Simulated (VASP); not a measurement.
# As2PtS2 (an interface model) in VASP: single point with revPBE+D3(BJ)

Aim: the single point of As2PtS2 (an interface model) with revPBE+D3(BJ).

All numbers are computed with VASP 6.6.1; they aren't measurements. Logs are shortened: lines on timing, memory, paths and dates and some standing lists are left out, and cuts for length are marked.

### Step 1. The cell of the first run

The cell holds layers of an interface, 5 atoms: a = 3.545 Å, b = 3.545 Å, c = 22.060 Å, α = 90.00°, β = 90.00°, γ = 120.00°.

### Step 2. Single point, revPBE+D3(BJ)

Input file INCAR:

```
PREC     = Accurate       # precision mode
ENCUT    = 400            # plane-wave cutoff, eV
EDIFF    = 1E-6           # SCF threshold, eV
ISMEAR   = 0              # smearing method
SIGMA    = 0.04           # smearing width, eV
LREAL    = F              # projectors in reciprocal space
LASPH    = T              # aspherical terms in the spheres
NELM     = 120            # most SCF steps
ALGO     = Normal         # electronic algorithm
ISIF     = 2              # what is computed and relaxed
LWAVE    = F              # write WAVECAR
LCHARG   = F              # write CHGCAR
LDIPOL   = T            
IDIPOL   = 3            
DIPOL    = 0.5 0.5 0.489
GGA      = RE             # functional
IVDW     = 12             # dispersion correction
NBANDS   = 24             # bands
GGA_COMPAT= F            
NELMDL   = -8
```

Input file KPOINTS:

```
Automatic mesh
0
Gamma
  12 12 1
```

Input file POSCAR:

```
As2PtS2
1.0
    3.5447366952      0.0000000000      0.0000000000
   -1.7723683476      3.0698320278      0.0000000000
    0.0000000000      0.0000000000     22.0600000000
S Pt As
2 1 2
Direct
    0.3333333333      0.6666666667      0.3471156714
    0.6666666667      0.3333333333      0.4597038229
    0.0000000000      0.0000000000      0.4037151882
    0.0000000000      0.0000000000      0.5847661052
    0.6666666667      0.3333333333      0.6484888770
```

Potentials or basis: VASP PAW PBE potentials, release 64 (S, Pt, As).

Started as:

```console
cat potpaw_PBE.64/S/POTCAR potpaw_PBE.64/Pt/POTCAR potpaw_PBE.64/As/POTCAR > POTCAR
mpirun -np 1 vasp_std > vasp.out
```

OUTCAR:

```text
PREC = Accurate
   ENCUT = 400
   EDIFF = 1E-6
   ISMEAR = 0
   LREAL = F
   LASPH = T
   NELM = 120
   ISIF = 2
   GGA = RE
   IVDW = 12
   NELMDL = -8
 IVDW          = 12

 ion  position               nearest neighbor table
   1  0.333  0.667  0.347-   3 2.40   3 2.40   3 2.40
   2  0.667  0.333  0.460-   3 2.39   3 2.39   3 2.39
   3  0.000  0.000  0.404-   2 2.39   2 2.39   2 2.39   1 2.40   1 2.40   1 2.40
   4  0.000  0.000  0.585-   5 2.48   5 2.48   5 2.48
   5  0.667  0.333  0.648-   4 2.48   4 2.48   4 2.48

  LATTYP: Found a hexagonal cell.
 ALAT       =     3.5447366952
 C/A-ratio  =     6.2233113195

  Lattice vectors:

 A1 = (   3.5447366952,   0.0000000000,   0.0000000000)
 A2 = (  -1.7723683476,   3.0698320278,   0.0000000000)
 A3 = (   0.0000000000,   0.0000000000,  22.0600000000)

Analysis of symmetry for initial positions (statically):
=====================================================================
 Subroutine PRICEL returns:
 Original cell was already a primitive cell.

 Routine SETGRP: Setting up the symmetry group for a
 hexagonal supercell.

 Subroutine GETGRP returns: Found  6 space group operations
 (whereof  6 operations were pure point group operations)
 out of a pool of 24 trial point group operations.

The static configuration has the point symmetry C_3v.

Analysis of symmetry for dynamics (positions and initial velocities):
=====================================================================
 Subroutine PRICEL returns:
 Original cell was already a primitive cell.

 Routine SETGRP: Setting up the symmetry group for a
 hexagonal supercell.

 Subroutine GETGRP returns: Found  6 space group operations
 (whereof  6 operations were pure point group operations)
 out of a pool of 24 trial point group operations.

The dynamic configuration has the point symmetry C_3v.

 Subroutine INISYM returns: Found  6 space group operations
 (whereof  6 operations are pure point group operations),
 and found     1 'primitive' translations

----------------------------------------------------------------------------------------

                                     Primitive cell

  volume of cell :     240.0513

  direct lattice vectors                    reciprocal lattice vectors
     3.544736695  0.000000000  0.000000000     0.282108401  0.162875361  0.000000000
    -1.772368348  3.069832028  0.000000000     0.000000000  0.325750722  0.000000000
     0.000000000  0.000000000 22.060000000     0.000000000  0.000000000  0.045330916

  length of vectors
     3.544736695  3.544736695 22.060000000     0.325750722  0.325750722  0.045330916

  position of ions in fractional coordinates (direct lattice)
     0.333333333  0.666666667  0.347115671
     0.666666667  0.333333333  0.459703823
     0.000000000  0.000000000  0.403715188
     0.000000000  0.000000000  0.584766105
     0.666666667  0.333333333  0.648488877

  ion indices of the primitive-cell ions
   primitive index   ion index
                 1           1
                 2           2
                 3           3
                 4           4
                 5           5

----------------------------------------------------------------------------------------

 KPOINTS: Automatic mesh

Automatic generation of k-mesh.
 Grid dimensions read from file:
 generate k-points for:   12   12    1

 Generating k-lattice:

  Cartesian coordinates                     Fractional coordinates (reciprocal lattice)
     0.023509033  0.013572947  0.000000000     0.083333333  0.000000000  0.000000000
     0.000000000  0.027145894  0.000000000     0.000000000  0.083333333  0.000000000
     0.000000000  0.000000000  0.045330916     0.000000000  0.000000000  1.000000000

  Length of vectors
     0.027145894  0.027145894  0.045330916

  Shift w.r.t. Gamma in fractional coordinates (k-lattice)
     0.000000000  0.000000000  0.000000000

 Subroutine IBZKPT returns following result:
 ===========================================

 Found     19 irreducible k-points:

 Following reciprocal coordinates:
            Coordinates               Weight
  0.000000  0.000000  0.000000      1.000000
  0.083333 -0.000000  0.000000      6.000000
  0.166667 -0.000000  0.000000      6.000000
  0.250000 -0.000000  0.000000      6.000000
  0.333333  0.000000  0.000000      6.000000
  0.416667 -0.000000  0.000000      6.000000
[... 11 lines left out ...]
  0.333333  0.250000  0.000000     12.000000
  0.333333  0.333333  0.000000      2.000000
   k-points           NKPTS =     19   k-points in BZ     NKDIM =     19   number of bands    NBANDS=     24
   number of dos      NEDOS =    301   number of ions     NIONS =      5
   total plane-waves  NPLWV =  82944
   dimension x,y,z NGX =    24 NGY =   24 NGZ =  144
   dimension x,y,z NGXF=    48 NGYF=   48 NGZF=  288
   ions per type =               2   1   2
   NGX,Y,Z   is equivalent  to a cutoff of  11.26, 11.26, 10.85 a.u.
   NGXF,Y,Z  is equivalent  to a cutoff of  22.51, 22.51, 21.70 a.u.
 SYSTEM =  unknown system
   PREC   = accura    normal or accurate (medium, high low for compatibility)
   ISTART =      0    job   : 0-new  1-cont  2-samecut
   ICHARG =      2    charge: 1-file 2-atom 10-const
   ISPIN  =      1    spin polarized calculation?
   LNONCOLLINEAR =      F non collinear calculations
   LSORBIT =      F    spin-orbit coupling
   LASPH  =      T    aspherical Exc in radial PAW
   ENCUT  =  400.0 eV  29.40 Ry    5.42 a.u.   5.78  5.78 35.97*2*pi/ulx,y,z
   NELM   =    120;   NELMIN=  2; NELMDL= -8     # of ELM steps
   EDIFF  = 0.1E-05   stopping-criterion for ELM
   LREAL  =      F    real-space projection
   EDIFFG = 0.1E-04   stopping-criterion for IOM
   NSW    =      0    number of steps for IOM
   IBRION =     -1    ionic relax: 0-MD 1-quasi-New 2-CG
   NFREE  =      0    steps in history (QN), initial steepest desc. (CG)
   ISIF   =      2    stress and relaxation
   ISYM   =      2    0-nonsym 1-usesym 2-fastsym
   POTIM  = 0.5000    time-step for ionic-motion
   TEBEG  =    0.0;   TEEND  =   0.0 temperature during run
   PSTRESS=    0.0 pullay stress
   NELECT =      32.0000    total number of electrons
   NUPDOWN=      -1.0000    fix difference up-down
   EMIN   =  10.00;   EMAX   =-10.00  energy-range for DOS
   EFERMI =   0.00;   METHOD = LEGACY
   ISMEAR =     0;   SIGMA  =   0.04  broadening in eV -4-tet -1-fermi 0-gaus
   EFERMI_NEDOS =   21; number of points for ismear=-14 and -15
   IALGO  =     38    algorithm
   IMIX   =      4    mixing-type and parameters
     AMIX     =   0.40;   BMIX     =  1.00
     AMIX_MAG =   1.60;   BMIX_MAG =  1.00
  volume/ion in A,a.u.               =      48.01       323.99
  Fermi-wavevector in a.u.,A,eV,Ry     =   0.836290  1.580359  9.515651  0.699381
  Thomas-Fermi vector in A             =   1.949990
   LORBIT       =      0    0 simple, 1 ext, 2 COOP (PROOUT), +10 PAW based schemes
   GGA     = RE    functional components
   LHFCALC =     F    Hartree Fock is set to
   AEXX    =    0.0000 exact exchange contribution
   IVDW    =    12    specifies the selected vdW correction
   LEPSILON=     F    determine dielectric tensor
   LRPA    =     F    only Hartree local field effects (RPA)
 non-spin polarized calculation
 Gauss-broadening in eV      SIGMA  =   0.04
  energy-cutoff  :      400.00
  volume of cell :      240.05
 maximum number of plane-waves:      4382
 NGX is ok and might be reduce to    24
   NGX = 11   NGY = 11   NGZ = 71

 dipolmoment           0.000000      0.000000      0.003567 electrons x Angstroem

 number of electron      31.9999995 magnetization

 dipolmoment           0.000000      0.000000     -0.013258 electrons x Angstroem

 Free energy of the ion-electron system (eV)
  ---------------------------------------------------
  ext. energy  EPLUGINS =         0.00000000
  ---------------------------------------------------
  free energy    TOTEN  =       -23.02083375 eV

  energy without entropy =      -23.02083375  energy(sigma->0) =      -23.02083375

 E-fermi :  -0.3923     XC(G=0):  -4.8204

 val. band max:       -0.6231886715   @ k =   0.0833  -0.0000   0.0000
 cond. band min:       0.1873978086   @ k =   0.2500   0.2500   0.0000
 fundamental gap:      0.8105864801
 Fermi energy:        -0.3923437320

 k-point     1 :       0.0000    0.0000    0.0000
  band No.  band energies     occupation
      1     -15.6857      2.00000
      2     -14.5635      2.00000
      3     -13.4918      2.00000
      4      -8.2821      2.00000
      5      -7.1465      2.00000
      6      -7.1465      2.00000
[... 16 lines left out ...]
     23       3.9876      0.00000
     24       4.5366      0.00000

 k-point     2 :       0.0833   -0.0000    0.0000
  band No.  band energies     occupation
      1     -15.5988      2.00000
      2     -14.4683      2.00000
      3     -13.5063      2.00000
      4      -8.2553      2.00000
      5      -7.1329      2.00000
      6      -7.0924      2.00000
[... 16 lines left out ...]
     23       4.1337      0.00000
     24       4.9297      0.00000

 k-point     3 :       0.1667   -0.0000    0.0000
  band No.  band energies     occupation
      1     -15.3489      2.00000
      2     -14.1882      2.00000
      3     -13.5436      2.00000
      4      -8.2110      2.00000
      5      -7.0815      2.00000
      6      -6.9484      2.00000
[... 16 lines left out ...]
     23       4.5575      0.00000
     24       5.3054      0.00000
[... 379 lines left out ...]
 k-point    18 :       0.3333    0.2500    0.0000
  band No.  band energies     occupation
      1     -13.8830      2.00000
      2     -13.7133      2.00000
      3     -11.4802      2.00000
      4     -10.2111      2.00000
      5      -7.3348      2.00000
      6      -6.7736      2.00000
[... 16 lines left out ...]
     23       6.8857      0.00000
     24       7.0983      0.00000

 k-point    19 :       0.3333    0.3333    0.0000
  band No.  band energies     occupation
      1     -13.8349      2.00000
      2     -13.6910      2.00000
      3     -10.8522      2.00000
      4     -10.7990      2.00000
      5      -7.0134      2.00000
      6      -6.8409      2.00000
[... 16 lines left out ...]
     23       6.9587      0.00000
     24       7.5601      0.00000

------------------------ aborting loop because EDIFF is reached ----------------------------------------

 vacuum level on the upper side and lower side of the slab       (xc-potential included)        -0.343        -0.140

 Edisp (eV)   -3.22156

 E8    (eV) :    -2.2373

  FORCE on cell =-STRESS in cart. coord.  units (eV):
  Direction    XX          YY          ZZ          XY          YZ          ZX
  --------------------------------------------------------------------------------------
  -------------------------------------------------------------------------------------
  Total      -0.34847    -0.34847    -0.04186     0.00000    -0.00000    -0.00000
  in kB      -2.32582    -2.32582    -0.27936     0.00000    -0.00000    -0.00000
  external pressure =       -1.64 kB  Pullay stress =        0.00 kB

 VOLUME and BASIS-vectors are now :
 -----------------------------------------------------------------------------
  energy-cutoff  :      400.00
  volume of cell :      240.05
      direct lattice vectors                 reciprocal lattice vectors
     3.544736695  0.000000000  0.000000000     0.282108401  0.162875361  0.000000000
    -1.772368348  3.069832028  0.000000000     0.000000000  0.325750722  0.000000000
     0.000000000  0.000000000 22.060000000     0.000000000  0.000000000  0.045330916

 POSITION                                       TOTAL-FORCE (eV/Angst)
 -----------------------------------------------------------------------------------
     -0.00000      2.04655      7.65737        -0.000000      0.000000      0.046595
      1.77237      1.02328     10.14107         0.000000      0.000000     -0.046074
      0.00000      0.00000      8.90596         0.000000     -0.000000     -0.001134
      0.00000      0.00000     12.89994        -0.000000      0.000000     -0.082334
      1.77237      1.02328     14.30566         0.000000      0.000000      0.082947
 -----------------------------------------------------------------------------------
    total drift:                               -0.000000     -0.000000      0.000131

  FREE ENERGIE OF THE ION-ELECTRON SYSTEM (eV)
  ---------------------------------------------------
  free  energy   TOTEN  =       -26.2423931775 eV

  energy  without entropy=      -26.2423931775  energy(sigma->0) =      -26.24239318

 vacuum level on the upper side and lower side of the slab         4.254         4.457
```

Wall time 2.8 min (1 thread of Intel Xeon 8481C, shared host); peak memory 0.32 GiB.

What came out:

* Free energy: -26.2424 eV
* Largest force: 0.083 eV/Å
* Band gap on the k mesh: 0.81 eV (least direct gap 1.25 eV)
* Dispersion energy per atom: -0.644 eV

Forces in eV/Å, atoms in the order of the input:
```
S    0.000  0.000  0.047
S    0.000  0.000 -0.046
Pt   0.000  0.000 -0.001
As   0.000  0.000 -0.082
As   0.000  0.000  0.083
```

Levels at points of the mesh, in eV from the valence-band top:
```tsv
k point	band 14	band 15	band 16	band 17	band 18	band 19
(0.00, 0.00, 0.00)	-0.15	-0.09	-0.09	2.19	2.19	2.34
(0.50, 0.00, 0.00)	-2.59	-2.07	-1.70	1.61	1.94	1.97
```

Caveat: the PAW data sets were made with another functional, which shifts forces and pressure a little; spin-orbit coupling is left out, which moves the levels of the heavy elements.
